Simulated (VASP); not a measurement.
# HBr (P1) in VASP: further runs

Runs on HBr. Level: PBEsol. Tasks: single point.

Everything below comes from runs of VASP 6.6.1. Logs are shortened: lines on timing, memory, paths and dates and some standing lists are left out, and cuts for length are marked.

### 1 The cell of the first run

The typed cell holds 16 atoms: a = 7.916 Å, b = 7.916 Å, c = 8.223 Å, α = 118.30°, β = 118.30°, γ = 90.87°.

### 2 Single point, PBEsol (dynamics (nvt nose hoover) at 200 K, volume x 1.0, from the last frame before)

Contents of INCAR:

```
PREC     = Accurate       # precision mode
ENCUT    = 520            # plane-wave cutoff, eV
EDIFF    = 1E-6           # SCF threshold, eV
ISMEAR   = -1             # smearing method
SIGMA    = 0.05           # smearing width, eV
LREAL    = Auto         
LASPH    = True           # aspherical terms in the spheres
NELM     = 100            # most SCF steps
ALGO     = Normal         # electronic algorithm
ISIF     = 2              # what is computed and relaxed
LWAVE    = False          # write WAVECAR
LCHARG   = True           # write CHGCAR
GGA      = PS             # functional
LELF     = True           # ELF
LVHAR    = True         
NBANDS   = 46             # bands
```

Contents of KPOINTS:

```
Automatic mesh
0
Gamma
  2 2 2
  0.5 0.5 0.5
```

Contents of POSCAR:

```
HBr
1.0
   -5.5550000000      5.6400000000      0.0000000000
   -5.5550000000     -5.6400000000      0.0000000000
    5.5550000000      0.0000000000      6.0630000000
H Br
8 8
Direct
    0.3174241373      0.9298322933      0.0111919842
    0.1460313973      0.4234698725      0.0160107208
   -0.5154006171      0.4908116169      0.1605076695
   -0.4441514979     -0.2178103632      0.4583231074
    0.6774717094      0.9153036243      0.0170079169
    0.9705174139      0.3240583713      0.4517017978
    0.3951431755      0.6019445940      0.5308571664
    0.4400040860      0.3002948661      0.4749651987
    0.2503311218      0.2472181785      0.5020799934
    0.2558380759      0.7662944589      0.5032495464
    0.2336651103      0.2374147556     -0.0160564077
    0.2465235534      0.7498997945      0.0109887844
    0.7455484647      0.2372984647      0.4763844631
    0.7481130256      0.7528133803      0.4962358568
    0.7683285930      0.2464647633      0.0204506020
    0.7518156086      0.7402938000      0.0051461323
```

Potentials or basis: VASP PAW PBE potentials, release 64 (H, Br).

Command:

```
$ cat potpaw_PBE.64/H/POTCAR potpaw_PBE.64/Br/POTCAR > POTCAR
$ mpirun -np 1 vasp_std > vasp.out
```

OUTCAR:

```text
PREC = Accurate
   ENCUT = 520
   EDIFF = 1E-6
   ISMEAR = -1
   LREAL = Auto
   LASPH = True
   NELM = 100
   ISIF = 2
   GGA = PS

 ion  position               nearest neighbor table
   1  0.317  0.930  0.011-  12 1.52
   2  0.146  0.423  0.016-  11 1.60
   3  0.485  0.491  0.161-
   4  0.556  0.782  0.458-  14 1.45
   5  0.677  0.915  0.017-  16 1.49
   6  0.971  0.324  0.452-
   7  0.395  0.602  0.531-  10 1.75
   8  0.440  0.300  0.475-   9 1.69
   9  0.250  0.247  0.502-   8 1.69
  10  0.256  0.766  0.503-   7 1.75
  11  0.234  0.237  0.984-   2 1.60
  12  0.247  0.750  0.011-   1 1.52
  13  0.746  0.237  0.476-
  14  0.748  0.753  0.496-   4 1.45
  15  0.768  0.246  0.020-
  16  0.752  0.740  0.005-   5 1.49

  LATTYP: Found a face centered orthorhombic cell.
 ALAT       =    11.1100000000
 B/A-ratio  =     1.0153015302
 C/A-ratio  =     1.0914491449

  Lattice vectors:

 A1 = (   0.0000000000,  -5.6400000000,   6.0630000000)
 A2 = (  -5.5550000000,   0.0000000000,   6.0630000000)
 A3 = (  -5.5550000000,  -5.6400000000,   0.0000000000)

Analysis of symmetry for initial positions (statically):
=====================================================================
 Subroutine PRICEL returns:
 Original cell was already a primitive cell.

 Routine SETGRP: Setting up the symmetry group for a
 face centered orthorhombic supercell.

 Subroutine GETGRP returns: Found  1 space group operations
 (whereof  1 operations were pure point group operations)
 out of a pool of  8 trial point group operations.

The static configuration has the point symmetry C_1 .

Analysis of symmetry for dynamics (positions and initial velocities):
=====================================================================
 Subroutine PRICEL returns:
 Original cell was already a primitive cell.

 Routine SETGRP: Setting up the symmetry group for a
 face centered orthorhombic supercell.

 Subroutine GETGRP returns: Found  1 space group operations
 (whereof  1 operations were pure point group operations)
 out of a pool of  8 trial point group operations.

The dynamic configuration has the point symmetry C_1 .

 Subroutine INISYM returns: Found  1 space group operations
 (whereof  1 operations are pure point group operations),
 and found     1 'primitive' translations

----------------------------------------------------------------------------------------

                                     Primitive cell

  volume of cell :     379.9100

  direct lattice vectors                    reciprocal lattice vectors
    -5.555000000  5.640000000  0.000000000    -0.090009001  0.088652482  0.082467425
    -5.555000000 -5.640000000  0.000000000    -0.090009001 -0.088652482  0.082467425
     5.555000000  0.000000000  6.063000000     0.000000000  0.000000000  0.164934851

  length of vectors
     7.916288587  7.916288587  8.223016113     0.150870007  0.150870007  0.164934851

  position of ions in fractional coordinates (direct lattice)
     0.317424137  0.929832293  0.011191984
     0.146031397  0.423469873  0.016010721
     0.484599383  0.490811617  0.160507669
     0.555848502  0.782189637  0.458323107
     0.677471709  0.915303624  0.017007917
     0.970517414  0.324058371  0.451701798
[... 8 lines left out ...]
     0.768328593  0.246464763  0.020450602
     0.751815609  0.740293800  0.005146132

  ion indices of the primitive-cell ions
   primitive index   ion index
                 1           1
                 2           2
                 3           3
                 4           4
                 5           5
                 6           6
[... 8 lines left out ...]
                15          15
                16          16

----------------------------------------------------------------------------------------

 KPOINTS: Automatic mesh

Automatic generation of k-mesh.
 Grid dimensions read from file:
 generate k-points for:    2    2    2

 Generating k-lattice:

  Cartesian coordinates                     Fractional coordinates (reciprocal lattice)
    -0.045004500  0.044326241  0.041233713     0.500000000 -0.000000000  0.000000000
    -0.045004500 -0.044326241  0.041233713    -0.000000000  0.500000000  0.000000000
     0.000000000  0.000000000  0.082467425     0.000000000  0.000000000  0.500000000

  Length of vectors
     0.075435004  0.075435004  0.082467425

  Shift w.r.t. Gamma in fractional coordinates (k-lattice)
     0.500000000  0.500000000  0.500000000

 Subroutine IBZKPT returns following result:
 ===========================================

 Found      4 irreducible k-points:

 Following reciprocal coordinates:
            Coordinates               Weight
  0.250000  0.250000  0.250000      2.000000
 -0.250000  0.250000  0.250000      2.000000
 -0.250000  0.250000 -0.250000      2.000000
 -0.250000 -0.250000  0.250000      2.000000
   k-points           NKPTS =      4   k-points in BZ     NKDIM =      4   number of bands    NBANDS=     46
   number of dos      NEDOS =    301   number of ions     NIONS =     16
   total plane-waves  NPLWV = 230400
   dimension x,y,z NGX =    60 NGY =   60 NGZ =   64
   dimension x,y,z NGXF=   120 NGYF=  120 NGZF=  128
   ions per type =               8   8
   NGX,Y,Z   is equivalent  to a cutoff of  12.60, 12.60, 12.94 a.u.
   NGXF,Y,Z  is equivalent  to a cutoff of  25.20, 25.20, 25.88 a.u.
 SYSTEM =  unknown system
   PREC   = accura    normal or accurate (medium, high low for compatibility)
   ISTART =      0    job   : 0-new  1-cont  2-samecut
   ICHARG =      2    charge: 1-file 2-atom 10-const
   ISPIN  =      1    spin polarized calculation?
   LNONCOLLINEAR =      F non collinear calculations
   LSORBIT =      F    spin-orbit coupling
   LASPH  =      T    aspherical Exc in radial PAW
   ENCUT  =  520.0 eV  38.22 Ry    6.18 a.u.  14.72 14.72 15.29*2*pi/ulx,y,z
   NELM   =    100;   NELMIN=  2; NELMDL= -5     # of ELM steps
   EDIFF  = 0.1E-05   stopping-criterion for ELM
   LREAL  =      T    real-space projection
   EDIFFG = 0.1E-04   stopping-criterion for IOM
   NSW    =      0    number of steps for IOM
   IBRION =     -1    ionic relax: 0-MD 1-quasi-New 2-CG
   NFREE  =      0    steps in history (QN), initial steepest desc. (CG)
   ISIF   =      2    stress and relaxation
   ISYM   =      2    0-nonsym 1-usesym 2-fastsym
   POTIM  = 0.5000    time-step for ionic-motion
   TEBEG  =    0.0;   TEEND  =   0.0 temperature during run
   PSTRESS=    0.0 pullay stress
   NELECT =      64.0000    total number of electrons
   NUPDOWN=      -1.0000    fix difference up-down
   EMIN   =  10.00;   EMAX   =-10.00  energy-range for DOS
[... 5 lines left out ...]
     AMIX     =   0.40;   BMIX     =  1.00
     AMIX_MAG =   1.60;   BMIX_MAG =  1.00
  volume/ion in A,a.u.               =      23.74       160.23
  Fermi-wavevector in a.u.,A,eV,Ry     =   0.904152  1.708599 11.122628  0.817490
  Thomas-Fermi vector in A             =   2.027564
   LORBIT       =      0    0 simple, 1 ext, 2 COOP (PROOUT), +10 PAW based schemes
   GGA     = PS    functional components
   LHFCALC =     F    Hartree Fock is set to
   AEXX    =    0.0000 exact exchange contribution
   IVDW    =     0    specifies the selected vdW correction
   LEPSILON=     F    determine dielectric tensor
   LRPA    =     F    only Hartree local field effects (RPA)
 non-spin polarized calculation
  energy-cutoff  :      520.00
  volume of cell :      379.91
 maximum number of plane-waves:     10241
 NGX is ok and might be reduce to    60
   NGX = 29   NGY = 29   NGZ = 31

 number of electron      64.0000001 magnetization

 Free energy of the ion-electron system (eV)
  ---------------------------------------------------
  ext. energy  EPLUGINS =         0.00000000
  ---------------------------------------------------
  free energy    TOTEN  =       -38.54040940 eV

  energy without entropy =      -38.53962822  energy(sigma->0) =      -38.54001881

 E-fermi :  -0.6432     XC(G=0):  -7.3950

 val. band max:       -1.0149297119   @ k =  -0.2500   0.2500   0.2500
 cond. band min:      -0.2974671629   @ k =  -0.2500  -0.2500   0.2500
 fundamental gap:      0.7174625490
 Fermi energy:        -0.6432338546

 k-point     1 :       0.2500    0.2500    0.2500
  band No.  band energies     occupation
      1     -17.2774      2.00000
      2     -16.7740      2.00000
      3     -16.0348      2.00000
      4     -15.8180      2.00000
      5     -15.6045      2.00000
      6     -15.1494      2.00000
[... 36 lines left out ...]
     43       6.1128      0.00000
     44       6.1881      0.00000

 k-point     2 :      -0.2500    0.2500    0.2500
  band No.  band energies     occupation
      1     -17.2783      2.00000
      2     -16.7755      2.00000
      3     -16.0315      2.00000
      4     -15.8191      2.00000
      5     -15.6072      2.00000
      6     -15.1447      2.00000
[... 36 lines left out ...]
     43       5.8556      0.00000
     44       6.0341      0.00000

 k-point     3 :      -0.2500    0.2500   -0.2500
  band No.  band energies     occupation
      1     -17.2789      2.00000
      2     -16.7736      2.00000
      3     -16.0420      2.00000
      4     -15.8071      2.00000
      5     -15.6055      2.00000
      6     -15.1527      2.00000
[... 36 lines left out ...]
     43       5.9101      0.00000
     44       5.9939      0.00000

 k-point     4 :      -0.2500   -0.2500    0.2500
  band No.  band energies     occupation
      1     -17.2798      2.00000
      2     -16.7751      2.00000
      3     -16.0385      2.00000
      4     -15.8088      2.00000
      5     -15.6076      2.00000
      6     -15.1482      2.00000
[... 36 lines left out ...]
     43       5.7393      0.00000
     44       5.9111      0.00000
 [bands above 44 left out]

------------------------ aborting loop because EDIFF is reached ----------------------------------------

  FORCE on cell =-STRESS in cart. coord.  units (eV):
  Direction    XX          YY          ZZ          XY          YZ          ZX
  --------------------------------------------------------------------------------------
  -------------------------------------------------------------------------------------
  Total      -14.0990830    -14.3268456     -4.7304962      2.2966736     -0.0279704      1.7844156
  in kB      -59.4594269    -60.4199599    -19.9497084      9.6856581     -0.1179583      7.5253353
  external PRESSURE =     -46.6096984 kB  Pullay stress =       0.0000000 kB

 VOLUME and BASIS-vectors are now :
 -----------------------------------------------------------------------------
  energy-cutoff  :      520.00
  volume of cell :      379.91
      direct lattice vectors                 reciprocal lattice vectors
    -5.555000000  5.640000000  0.000000000    -0.090009001  0.088652482  0.082467425
    -5.555000000 -5.640000000  0.000000000    -0.090009001 -0.088652482  0.082467425
     5.555000000  0.000000000  6.063000000     0.000000000  0.000000000  0.164934851

 POSITION                                       TOTAL-FORCE (eV/Angst)
 -----------------------------------------------------------------------------------
     -6.86634     -3.45398      0.06786         1.377596      0.816524      0.109051
     -3.07464     -1.56475      0.09707         1.009519      1.859299     -0.355804
     -4.52679     -0.03504      0.97316         0.421663      0.783655      0.157021
     -4.88682     -1.27656      2.77881        -0.001657     -0.437548      0.363472
     -8.75339     -1.34137      0.10312        -0.164880      0.662195      0.024175
     -4.68217      3.64603      2.73867         1.590173     -0.630125     -0.437941
[... 8 lines left out ...]
     -5.52357      2.94331      0.12399         0.150460      0.002946      0.283898
     -8.26008      0.06498      0.03120        -0.043605     -0.709072     -0.129843
 -----------------------------------------------------------------------------------
    total drift:                               -0.005027      0.000169      0.000240

  FREE ENERGIE OF THE ION-ELECTRON SYSTEM (eV)
  ---------------------------------------------------
  free  energy   TOTEN  =       -38.5404094044 eV

  energy  without entropy=      -38.5396282201  energy(sigma->0) =      -38.54001881
```

Wall time 2.4 min (1 thread of Intel Xeon Platinum 8488C (Sapphire Rapids), shared host); peak memory 0.48 GiB.

Results:

| Property | Result |
| --- | --- |
| Free energy | -38.5404 eV |
| Pressure | -4.7 GPa |
| Largest force | 3.345 eV/Å |
| Band gap on the k mesh | 0.72 eV, indirect (the least direct gap lies 3.9 meV higher) |

Forces on the atoms (eV/Å):
```
H    1.378  0.817  0.109
H    1.010  1.859 -0.356
H    0.422  0.784  0.157
H   -0.002 -0.438  0.363
H   -0.165  0.662  0.024
H    1.590 -0.630 -0.438
H   -0.273 -3.122 -0.046
H    1.772 -0.755  0.288
Br  -1.727  0.747 -0.188
Br   0.304  3.223  0.111
Br  -2.052 -2.403  1.098
Br  -1.333 -0.654 -0.090
Br  -1.669  0.570  0.046
Br   0.639  0.046 -1.232
Br   0.150  0.003  0.284
Br  -0.044 -0.709 -0.130
```

Stress tensor (GPa, compression positive):
```
-5.95  0.97  0.75
 0.97 -6.04 -0.01
 0.75 -0.01 -1.99
```

Levels at points of the mesh, in eV from the valence-band top:
```csv
k point,band 30,band 31,band 32,band 33,band 34,band 35
"(0.25, 0.25, 0.25)",-0.25,-0.14,-0.08,0.84,1.62,1.85
```

Caveat: the PAW data sets were made with another functional, which shifts forces and pressure a little. A k mesh can miss the band edges.

(Continued in part 2 of 2.)
